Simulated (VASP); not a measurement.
# MgB2 (P6/mmm) in VASP: a series of runs

Runs on MgB2. Level: PBE. Tasks: relaxation of cell and atoms.

All numbers are computed with VASP 6.6.1; they aren't measurements. Logs are shortened: lines on timing, memory, paths and dates and some standing lists are left out, and cuts for length are marked.

## 1. The cell of the first run

Symmetry: P6/mmm, No. 191, hexagonal system. Conventional cell: a = 3.049 Å, b = 3.049 Å, c = 3.470 Å, α = 90.00°, β = 90.00°, γ = 120.00°. Mg (site symmetry 6/mmm) has 12 B at 2.47 Å and 6 Mg at 3.05 Å within 3.3 Å. B (site symmetry -6m2) has 3 B at 1.76 Å within 2.3 Å.

## 2. Relaxation of cell and atoms, PBE, target pressure 10 GPa, at which the enthalpy is minimised

INCAR

```
  PREC = Accurate
  ENCUT = 600
  EDIFF = 1E-7
  ISMEAR = 0
  SIGMA = 0.1
  LREAL = False
  LASPH = True
  NELM = 60
  ALGO = Normal
  ISIF = 3
  LWAVE = False
  LCHARG = False
  GGA = PE
  IBRION = 2
  NSW = 80
  EDIFFG = -0.003
  PSTRESS = 100.0
```

KPOINTS

```
regular mesh
0
Gamma
  24 24 20
```

POSCAR

```
MgB2
1.0
    3.0488863720      0.0000000000      0.0000000000
   -1.5244431860      2.6404130513      0.0000000000
    0.0000000000      0.0000000000      3.4696182828
Mg B
1 2
Direct
    0.0000000000      0.0000000000      0.0000000000
    0.3333333333      0.6666666667      0.5000000000
    0.6666666667      0.3333333333      0.5000000000
```

Potentials or basis: VASP PAW PBE potentials, release 64 (Mg, B).

Launch:

```console
cat potpaw_PBE.64/Mg/POTCAR potpaw_PBE.64/B/POTCAR > POTCAR
mpirun -np 1 vasp_std > vasp.out
```

OUTCAR:

```text
PREC = Accurate
   ENCUT = 600
   EDIFF = 1E-7
   ISMEAR = 0
   LREAL = False
   LASPH = True
   NELM = 60
   ISIF = 3
   GGA = PE
   IBRION = 2
   NSW = 80
   EDIFFG = -0.003
   PSTRESS = 100.0

 ion  position               nearest neighbor table
   1  0.000  0.000  0.000-   2 2.47   3 2.47   2 2.47   3 2.47   2 2.47   2 2.47   3 2.47   3 2.47
                             3 2.47   3 2.47   2 2.47   2 2.47
   2  0.333  0.667  0.500-   3 1.76   3 1.76   3 1.76   1 2.47   1 2.47   1 2.47   1 2.47   1 2.47
                             1 2.47
   3  0.667  0.333  0.500-   2 1.76   2 1.76   2 1.76   1 2.47   1 2.47   1 2.47   1 2.47   1 2.47
                             1 2.47

  LATTYP: Found a hexagonal cell.
 ALAT       =     3.0488863720
 C/A-ratio  =     1.1379952742

  Lattice vectors:

 A1 = (   3.0488863720,   0.0000000000,   0.0000000000)
 A2 = (  -1.5244431860,   2.6404130513,   0.0000000000)
 A3 = (   0.0000000000,   0.0000000000,   3.4696182828)

Analysis of symmetry for initial positions (statically):
=====================================================================
 Subroutine PRICEL returns:
 Original cell was already a primitive cell.

 Routine SETGRP: Setting up the symmetry group for a
 hexagonal supercell.

 Subroutine GETGRP returns: Found 24 space group operations
 (whereof 24 operations were pure point group operations)
 out of a pool of 24 trial point group operations.

The static configuration has the point symmetry D_6h.

Analysis of symmetry for dynamics (positions and initial velocities):
=====================================================================
 Subroutine PRICEL returns:
 Original cell was already a primitive cell.

 Routine SETGRP: Setting up the symmetry group for a
 hexagonal supercell.

 Subroutine GETGRP returns: Found 24 space group operations
 (whereof 24 operations were pure point group operations)
 out of a pool of 24 trial point group operations.

The dynamic configuration has the point symmetry D_6h.

 Subroutine INISYM returns: Found 24 space group operations
 (whereof 24 operations are pure point group operations),
 and found     1 'primitive' translations

----------------------------------------------------------------------------------------

                                     Primitive cell

  volume of cell :      27.9315

  direct lattice vectors                    reciprocal lattice vectors
     3.048886372  0.000000000  0.000000000     0.327988609  0.189364312  0.000000000
    -1.524443186  2.640413051  0.000000000     0.000000000  0.378728623  0.000000000
     0.000000000  0.000000000  3.469618283     0.000000000  0.000000000  0.288216143

  length of vectors
     3.048886372  3.048886372  3.469618283     0.378728623  0.378728623  0.288216143

  position of ions in fractional coordinates (direct lattice)
     0.000000000  0.000000000  0.000000000
     0.333333333  0.666666667  0.500000000
     0.666666667  0.333333333  0.500000000

  ion indices of the primitive-cell ions
   primitive index   ion index
                 1           1
                 2           2
                 3           3

----------------------------------------------------------------------------------------

 KPOINTS: regular mesh

Automatic generation of k-mesh.
 Grid dimensions read from file:
 generate k-points for:   24   24   20

 Generating k-lattice:

  Cartesian coordinates                     Fractional coordinates (reciprocal lattice)
     0.013666192  0.007890180  0.000000000     0.041666667  0.000000000  0.000000000
     0.000000000  0.015780359  0.000000000     0.000000000  0.041666667  0.000000000
     0.000000000  0.000000000  0.014410807     0.000000000  0.000000000  0.050000000

  Length of vectors
     0.015780359  0.015780359  0.014410807

  Shift w.r.t. Gamma in fractional coordinates (k-lattice)
     0.000000000  0.000000000  0.000000000

 Subroutine IBZKPT returns following result:
 ===========================================

 Found    671 irreducible k-points:

 Following reciprocal coordinates:
            Coordinates               Weight
  0.000000  0.000000  0.000000      1.000000
  0.041667  0.000000  0.000000      6.000000
  0.083333  0.000000  0.000000      6.000000
  0.125000  0.000000  0.000000      6.000000
  0.166667  0.000000  0.000000      6.000000
  0.208333 -0.000000  0.000000      6.000000
[... 16 lines left out ...]
  0.416667  0.041667  0.000000     12.000000
  0.458333  0.041667  0.000000     12.000000
 [... further k-points ...]
   k-points           NKPTS =    671   k-points in BZ     NKDIM =    671   number of bands    NBANDS=      8
   number of dos      NEDOS =    301   number of ions     NIONS =      3
   total plane-waves  NPLWV =  16128
   dimension x,y,z NGX =    24 NGY =   24 NGZ =   28
   dimension x,y,z NGXF=    48 NGYF=   48 NGZF=   56
   ions per type =               1   2
   NGX,Y,Z   is equivalent  to a cutoff of  13.09, 13.09, 13.42 a.u.
   NGXF,Y,Z  is equivalent  to a cutoff of  26.17, 26.17, 26.83 a.u.
 SYSTEM =  unknown system
   PREC   = accura    normal or accurate (medium, high low for compatibility)
   ISTART =      0    job   : 0-new  1-cont  2-samecut
   ICHARG =      2    charge: 1-file 2-atom 10-const
   ISPIN  =      1    spin polarized calculation?
   LNONCOLLINEAR =      F non collinear calculations
   LSORBIT =      F    spin-orbit coupling
   LASPH  =      T    aspherical Exc in radial PAW
   ENCUT  =  600.0 eV  44.10 Ry    6.64 a.u.   6.09  6.09  6.93*2*pi/ulx,y,z
   NELM   =     60;   NELMIN=  2; NELMDL= -5     # of ELM steps
   EDIFF  = 0.1E-06   stopping-criterion for ELM
   LREAL  =      F    real-space projection
   EDIFFG = -.3E-02   stopping-criterion for IOM
   NSW    =     80    number of steps for IOM
   IBRION =      2    ionic relax: 0-MD 1-quasi-New 2-CG
   NFREE  =      1    steps in history (QN), initial steepest desc. (CG)
   ISIF   =      3    stress and relaxation
   ISYM   =      2    0-nonsym 1-usesym 2-fastsym
   POTIM  = 0.5000    time-step for ionic-motion
   TEBEG  =    0.0;   TEEND  =   0.0 temperature during run
   PSTRESS=  100.0 pullay stress
   NELECT =       8.0000    total number of electrons
   NUPDOWN=      -1.0000    fix difference up-down
   EMIN   =  10.00;   EMAX   =-10.00  energy-range for DOS
   EFERMI =   0.00;   METHOD = LEGACY
   ISMEAR =     0;   SIGMA  =   0.10  broadening in eV -4-tet -1-fermi 0-gaus
   EFERMI_NEDOS =   21; number of points for ismear=-14 and -15
   IALGO  =     38    algorithm
   IMIX   =      4    mixing-type and parameters
     AMIX     =   0.40;   BMIX     =  1.00
     AMIX_MAG =   1.60;   BMIX_MAG =  1.00
  volume/ion in A,a.u.               =       9.31        62.83
  Fermi-wavevector in a.u.,A,eV,Ry     =   1.079129  2.039257 15.844238  1.164519
  Thomas-Fermi vector in A             =   2.215086
   LORBIT       =      0    0 simple, 1 ext, 2 COOP (PROOUT), +10 PAW based schemes
   GGA     = PE    functional components
   LHFCALC =     F    Hartree Fock is set to
   AEXX    =    0.0000 exact exchange contribution
   IVDW    =     0    specifies the selected vdW correction
   LEPSILON=     F    determine dielectric tensor
   LRPA    =     F    only Hartree local field effects (RPA)
 conjugate gradient relaxation of ions
 non-spin polarized calculation
 Gauss-broadening in eV      SIGMA  =   0.10
  energy-cutoff  :      600.00
  volume of cell :       27.93
 maximum number of plane-waves:       954
   NGX = 13   NGY = 13   NGZ = 13

--------------------------------------- Ionic step        1  -------------------------------------------

 number of electron       8.0000000 magnetization

 Free energy of the ion-electron system (eV)
  ---------------------------------------------------
  ext. energy  EPLUGINS =         0.00000000
  ---------------------------------------------------
  free energy    TOTEN  =       -15.31400302 eV

  energy without entropy =      -15.31050293  energy(sigma->0) =      -15.31225298

------------------------ aborting loop because EDIFF is reached ----------------------------------------

  FORCE on cell =-STRESS in cart. coord.  units (eV):
  Direction    XX          YY          ZZ          XY          YZ          ZX
  --------------------------------------------------------------------------------------
  -------------------------------------------------------------------------------------
  Total        0.8337237      0.8337237      0.8138515     -0.0000000     -0.0000000      0.0000000
  in kB       47.8231239     47.8231239     46.6832323     -0.0000000     -0.0000000      0.0000000
  external PRESSURE =     -52.5568400 kB  Pullay stress =     100.0000000 kB
[... 141 lines left out ...]
  enthalpy is  TOTEN    =       -13.5849212746 eV   P V=        1.6909677700

--------------------------------------- Ionic step        5  -------------------------------------------

 number of electron       8.0000000 magnetization

 Free energy of the ion-electron system (eV)
  ---------------------------------------------------
  ext. energy  EPLUGINS =         0.00000000
  ---------------------------------------------------
  free energy    TOTEN  =       -15.27518538 eV

  energy without entropy =      -15.27178066  energy(sigma->0) =      -15.27348302

 E-fermi :   5.7230     XC(G=0): -11.1921

 val. band max:        5.7213502316   @ k =   0.3750   0.0417   0.5000
 cond. band min:       5.7247421796   @ k =   0.3333   0.1667   0.0500
 fundamental gap:      0.0033919480
 Fermi energy:         5.7230424589

 k-point     1 :       0.0000    0.0000    0.0000
  band No.  band energies     occupation
      1      -7.0734      2.00000
      2       2.8011      2.00000
      3       6.1073      0.00000
      4       6.1073      0.00000
      5       7.7729      0.00000
      6      12.2511      0.00000
      7      12.2511      0.00000
      8      14.4197      0.00000
[... 243 lines left out ...]
 k-point    24 :       0.4583    0.0417    0.0000
  band No.  band energies     occupation
      1      -3.1451      2.00000
      2      -2.1944      2.00000
      3       3.3167      2.00000
      4       6.0070      0.00006
      5       9.1041      0.00000
      6       9.8824      0.00000
      7      11.5736      0.00000
      8      13.6996      0.00000

 [... further k-points ...]

------------------------ aborting loop because EDIFF is reached ----------------------------------------

  FORCE on cell =-STRESS in cart. coord.  units (eV):
  Direction    XX          YY          ZZ          XY          YZ          ZX
  --------------------------------------------------------------------------------------
  -------------------------------------------------------------------------------------
  Total        1.6932149      1.6932149      1.6912650      0.0000000     -0.0000000      0.0000000
  in kB      100.1780753    100.1780753    100.0627093      0.0000000     -0.0000000      0.0000000
  external PRESSURE =       0.1396200 kB  Pullay stress =     100.0000000 kB
[... 18 lines left out ...]
  FREE ENERGIE OF THE ION-ELECTRON SYSTEM (eV)
  ---------------------------------------------------
  free  energy   TOTEN  =       -15.2751853842 eV

  energy  without entropy=      -15.2717806580  energy(sigma->0) =      -15.27348302

  enthalpy is  TOTEN    =       -13.5849803216 eV   P V=        1.6902050626

 reached required accuracy - stopping structural energy minimisation
```

It took 5.9 min on 1 thread of Intel Xeon 8259CL, shared host; peak memory 0.35 GiB.

What came out:

* Free energy: -15.2752 eV
* Relaxed volume: 9.03 Å³/atom
* Relaxed cell: a = 3.025 Å, b = 3.025 Å, c = 3.417 Å, α = 90.00°, β = 90.00°, γ = 120.00°
* Space group after relaxing (to 0.1 Å): P6/mmm (No. 191)
* Energy change on relaxing (the run minimises the enthalpy): +12.9 meV/atom
* Ionic steps: 5
* Pressure after relaxing: 10.0 GPa
* Band gap on the k mesh: zero (bands 4 and 5 overlap by 4.06 eV)

The path:
| step | energy change (eV) | largest force (eV/Å) | pressure (GPa) | volume (Å³) |
| --- | --- | --- | --- | --- |
| 1 | 0.0000 | 0.0000 | 4.74 | 27.93 |
| 2 | 0.0661 | 0.0000 | 12.97 | 26.71 |
| 3 | 0.0368 | 0.0000 | 10.02 | 27.12 |
| 4 | 0.0381 | 0.0000 | 10.01 | 27.09 |
| 5 | 0.0388 | 0.0000 | 10.01 | 27.08 |

Final structure:
```
Mg B
1.0
     3.02488    0.00000    0.00000
    -1.51244    2.61963    0.00000
     0.00000    0.00000    3.41745
Mg B
1 2
Direct
  0.00000 0.00000 0.00000
  0.33333 0.66667 0.50000
  0.66667 0.33333 0.50000
```

Caveat: the cell is relaxed towards a set pressure, so the run minimises the enthalpy, not the energy.

## 3. Relaxation of cell and atoms, PBE, target pressure 5 GPa, at which the enthalpy is minimised

This run uses another cell than the first one, of 9.62 Å³/atom.

INCAR

```
SYSTEM = MgB2
PREC     = Accurate       ! precision mode
ENCUT    = 600            ! plane-wave cutoff, eV
EDIFF    = 1E-6           ! SCF threshold, eV
ISMEAR   = 0              ! smearing method
SIGMA    = 0.1            ! smearing width, eV
LREAL    = .FALSE.        ! projectors in reciprocal space
LASPH    = .TRUE.         ! aspherical terms in the spheres
NELM     = 100            ! most SCF steps
ALGO     = Normal         ! electronic algorithm
ISIF     = 3              ! what is computed and relaxed
LWAVE    = .FALSE.        ! write WAVECAR
LCHARG   = .FALSE.        ! write CHGCAR
GGA      = PE             ! functional
IBRION   = 2              ! ionic algorithm
NSW      = 80             ! ionic steps
EDIFFG   = -0.003         ! ionic threshold
PSTRESS  = 50.0
```

KPOINTS

```
regular mesh
0
G
  24 24 18
  0 0 0
```

POSCAR

```
MgB2
1.0
    3.0753710793      0.0000000000      0.0000000000
   -1.5376855397      2.6633494808      0.0000000000
    0.0000000000      0.0000000000      3.5241503870
Mg B
1 2
Direct
    0.0000000000      0.0000000000      0.0000000000
    0.3333333333      0.6666666667      0.5000000000
    0.6666666667      0.3333333333      0.5000000000
```

Potentials or basis: VASP PAW PBE potentials, release 64 (Mg, B).

Launch:

```console
cat potpaw_PBE.64/Mg/POTCAR potpaw_PBE.64/B/POTCAR > POTCAR
mpirun -np 1 vasp_std > vasp.out
```

Wall time 4 min (1 thread of Intel Xeon Platinum 8488C (Sapphire Rapids), shared host); peak memory 0.34 GiB.

The run converged. Its results:

```yaml
Free_energy: -15.3131 eV
Relaxed_volume: 9.29 Å³/atom
Relaxed_cell: a = 3.048 Å, b = 3.048 Å, c = 3.465 Å, α = 90.00°, β = 90.00°, γ = 120.00°
Space_group_after_relaxing_to_0.1_Å: P6/mmm (No. 191)
Energy_change_on_relaxing_the_run_minimises_the_enthalpy: +4.7 meV/atom
Ionic_steps: 5
Pressure_after_relaxing: 5.0 GPa
Band_gap_on_the_k_mesh: zero (bands 4 and 5 overlap by 3.94 eV)
```

The path:
```
step  energy change (eV)  largest force (eV/Å)  pressure (GPa)  volume (Å³)
   1              0.0000                0.0000           -0.27        28.87
   2              0.0276                0.0000            7.37        27.56
   3              0.0134                0.0000            5.03        27.93
   4              0.0137                0.0000            5.02        27.89
   5              0.0140                0.0000            5.01        27.88
```

Final structure:
```
CELL_PARAMETERS angstrom
3.04809 0.00000 0.00000
-1.52404 2.63972 0.00000
0.00000 0.00000 3.46533
ATOMIC_POSITIONS crystal
Mg 0.00000 0.00000 0.00000
B 0.33333 0.66667 0.50000
B 0.66667 0.33333 0.50000
```

Levels at points of the mesh, in eV from the Fermi level:
| k point | band 1 | band 2 | band 3 | band 4 | band 5 | band 6 | band 7 | band 8 |
| --- | --- | --- | --- | --- | --- | --- | --- | --- |
| (0.00, 0.00, 0.00) | -12.64 | -2.95 | 0.38 | 0.38 | 1.85 | 6.45 | 6.45 | 8.46 |
| (0.50, 0.00, 0.00) | -8.65 | -7.98 | -2.22 | 0.25 | 3.22 | 3.96 | 5.60 | 7.54 |
| (0.00, 0.00, 0.50) | -11.30 | -7.58 | 0.79 | 0.79 | 6.77 | 6.77 | 8.16 | 10.45 |
| (0.50, 0.00, 0.50) | -7.62 | -7.03 | -3.65 | -1.92 | -1.30 | 5.96 | 9.13 | 9.16 |

Caveat: the cell is relaxed towards a set pressure, so the run minimises the enthalpy, not the energy.

## 4. Relaxation of cell and atoms, PBE

This run uses another cell than the first one, of 9.64 Å³/atom.

INCAR

```
SYSTEM = MgB2
ALGO = Normal
EDIFF = 1E-6
EDIFFG = -0.003
ENCUT = 600
GGA = PE
IBRION = 2
ISIF = 3
ISMEAR = 0
LASPH = .TRUE.
LCHARG = .FALSE.
LREAL = .FALSE.
LWAVE = .FALSE.
NELM = 100
NSW = 80
PREC = Accurate
SIGMA = 0.1
```

KPOINTS

```
k-points
0
G
  24 24 18
  0 0 0
```

POSCAR

```
MgB2
1.0
    3.0800000000      0.0000000000      0.0000000000
   -1.5400000000      2.6673582400      0.0000000000
    0.0000000000      0.0000000000      3.5200000000
Mg B
1 2
Direct
    0.0000000000      0.0000000000      0.0000000000
    0.3333333333      0.6666666667      0.5000000000
    0.6666666667      0.3333333333      0.5000000000
```

Launch:

```console
cat potpaw_PBE.64/Mg/POTCAR potpaw_PBE.64/B/POTCAR > POTCAR
mpirun -np 1 vasp_std > vasp.out
```

Wall time 2.6 min (1 thread of Intel Xeon Platinum 8488C (Sapphire Rapids), shared host); peak memory 0.34 GiB.

It converged, with:

| Item | Value |
| --- | --- |
| Free energy | -15.3272 eV |
| Relaxed volume | 9.60 Å³/atom |
| Relaxed cell | a = 3.074 Å, b = 3.074 Å, c = 3.519 Å, α = 90.00°, β = 90.00°, γ = 120.00° |
| Space group after relaxing (to 0.1 Å) | P6/mmm (No. 191) |
| Energy gained by relaxing | 0.1 meV/atom |
| Ionic steps | 3 |
| Pressure after relaxing | 0.0 GPa |
| Band gap on the k mesh | zero (bands 4 and 5 overlap by 3.81 eV) |

The path:
| step | energy change (eV) | largest force (eV/Å) | pressure (GPa) | volume (Å³) |
| --- | --- | --- | --- | --- |
| 1 | 0.0000 | 0.0000 | -0.66 | 28.92 |
| 2 | -0.0002 | 0.0000 | 0.31 | 28.75 |
| 3 | -0.0003 | 0.0000 | 0.02 | 28.80 |

Final structure:
```yaml
crystal:
  lattice:
    - [3.07439, 0.00000, 0.00000]
    - [-1.53720, 2.66250, 0.00000]
    - [0.00000, 0.00000, 3.51865]
  atoms:
    - { symbol: Mg, position: [0.00000, 0.00000, 0.00000] }
    - { symbol: B, position: [0.33333, 0.66667, 0.50000] }
    - { symbol: B, position: [0.66667, 0.33333, 0.50000] }
```

Levels at points of the mesh, in eV from the Fermi level:
```
           k point  band 1  band 2  band 3  band 4  band 5  band 6  band 7  band 8
(0.00, 0.00, 0.00)  -12.45   -2.96    0.39    0.39    1.66    6.37    6.37    8.22
(0.50, 0.00, 0.00)   -8.54   -7.84   -2.16    0.21    3.10    3.93    5.35    7.16
(0.00, 0.00, 0.50)  -11.17   -7.45    0.77    0.77    6.70    6.70    8.04   10.00
(0.50, 0.00, 0.50)   -7.56   -6.93   -3.56   -1.87   -1.28    5.78    8.86    8.98
```

(Continued in part 2 of 2.)
